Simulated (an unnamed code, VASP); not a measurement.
# Two plane-wave programs on CaSe

Contents of INCAR:

```
PREC = Accurate ; ENCUT = 500
EDIFF = 1E-6 ; ISMEAR = 0
SIGMA = 0.02 ; LREAL = F
LASPH = T ; NELM = 120
ALGO = Normal ; ISIF = 2
LWAVE = F ; LCHARG = F
GGA = CA ; NBANDS = 15
GGA_COMPAT = F
```

The input KPOINTS:

```
Automatic mesh
0
Gamma
  8 8 8
```

The input POSCAR:

```
CaSe
1.0
    0.0000000000      2.8951827216      2.8951827216
    2.8951827216      0.0000000000      2.8951827216
    2.8951827216      2.8951827216      0.0000000000
Ca Se
1 1
Direct
    0.0000000000      0.0000000000      0.0000000000
    0.5000000000      0.5000000000      0.5000000000
```

Input for the unnamed code:

```yaml
crystal:
  lattice:
    - [0.0, 2.8951827216, 2.8951827216]
    - [2.8951827216, 0.0, 2.8951827216]
    - [2.8951827216, 2.8951827216, 0.0]
  atoms:
    - { symbol: Ca, position: [0.0, 0.0, 0.0] }
    - { symbol: Se, position: [0.5, 0.5, 0.5] }
basis:
  ecutwfc: 420
kpoints:
  mp_grid: { grid: [8, 8, 8] }
  band_path:
    path:
      - [[0.0, 0.0, 0.0], [0.5, 0.0, 0.5], [0.625, 0.25, 0.625]]
      - [[0.375, 0.375, 0.75], [0.0, 0.0, 0.0], [0.5, 0.5, 0.5], [0.5, 0.25, 0.75], [0.5, 0.0, 0.5]]
    npoints: 10
hamiltonian:
  xc: lda
  pseudopotentials: { kind: paw, paw: { folder: soft_1 } }
scf:
  occupations: { method: gaussian, width: 0.02 }
  n_extra_bands: 7
output:
  forces: true
  stress: true
  eigenvalues: true
```

Alike in both runs: task single point; functional LDA; k mesh 8 × 8 × 8; occupations gaussian, width 0.02 eV; no spin polarisation.

```csv
,VASP,unnamed code
version,VASP 6.6.1,unnamed code
potentials or method,"VASP PAW LDA potentials, release 64 (Ca_sv, Se), cutoff 500 eV","scalar-relativistic, plane waves, PAW"
valence electrons in the cell,16,26
```

```tsv
	VASP	unnamed code	unnamed code less VASP
gap on the k mesh at the Fermi level (eV)	1.70	1.71	+0.018
least direct gap on the mesh (eV)	2.70	2.71	+0.016
pressure (GPa)	0.3	0.0	-0.32
```

LDA's correlation is that of Perdew and Zunger in VASP and of Perdew and Wang (1992) in the unnamed code. VASP's potentials hold 16 valence electrons a cell and the unnamed code's 26, so a difference there can come from the potentials and not from the codes.

Time and hardware:

- unnamed code: 1.3 s of wall time on 2 threads of an AMD EPYC 7R13 (Zen 3), started by `dft run input.yaml --threads 2 --pin off --max-ram 32768MiB --backend cpu --events-out ev --progress --plain --runs-dir out`.

Each run was timed once on a shared host, so it is rough. A run may also have computed things that aren't shown. The unnamed code was a development build. These times show the scale of the cost.
